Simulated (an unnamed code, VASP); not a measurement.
## SrB: VASP beside the unnamed code

```
Sr B
1.0
     2.91160   -2.38431    0.00000
     2.91160    2.38431    0.00000
    -0.90329    0.00000    3.45371
Sr B
1 1
Direct
  0.50000 0.50000 0.00000
  0.00000 0.00000 0.50000
```

Change from the starting cell: the structure that the rattled cell fell into.

Alike in both runs: task single point; functional PBE; k mesh 6 × 6 × 6; occupations gaussian, width 0.1 eV; no spin polarisation.

```csv
,VASP,unnamed code
version,VASP 6.6.1,unnamed code
potentials or method,"VASP PAW PBE potentials, release 64 (Sr_sv, B)","scalar-relativistic, plane waves, PAW"
plane-wave cutoff (eV),500,420
valence electrons in the cell,13,13
```

VASP gave:

```
gap on the k mesh at the Fermi level (eV)                     : none
pressure (GPa)                                                : -0.9
traceless stress, the component that is largest in VASP (GPa) : -2.92
```

Q: What did the unnamed code give for the same quantities?

A: gap on the k mesh at the Fermi level (eV): none; pressure (GPa): -1.0; traceless stress, the component that is largest in VASP (GPa): -2.92.

A gap of «none» marks a metal or a gap that the smearing closes. The functional is the same, so the differences come from potentials, cutoffs and numerics.

How long it took:

|  | VASP | unnamed code |
| --- | --- | --- |
| wall time | not given | 2.9 s |
| run on | 1 core | 1 thread |
| processor | Intel Xeon Platinum 8375C (Ice Lake) | Intel Xeon Platinum 8375C (Ice Lake) |
| launch command | `mpirun -np 1 vasp_std > vasp.out` | `dft run input.yaml --threads 1 --pin off --max-ram 2048MiB --backend cpu --events-out ev --progress --plain --runs-dir out` |

Each run was timed once on a shared host, so it is rough. A run may also have computed things that aren't shown. The unnamed code was a development build. These times show the scale of the cost.
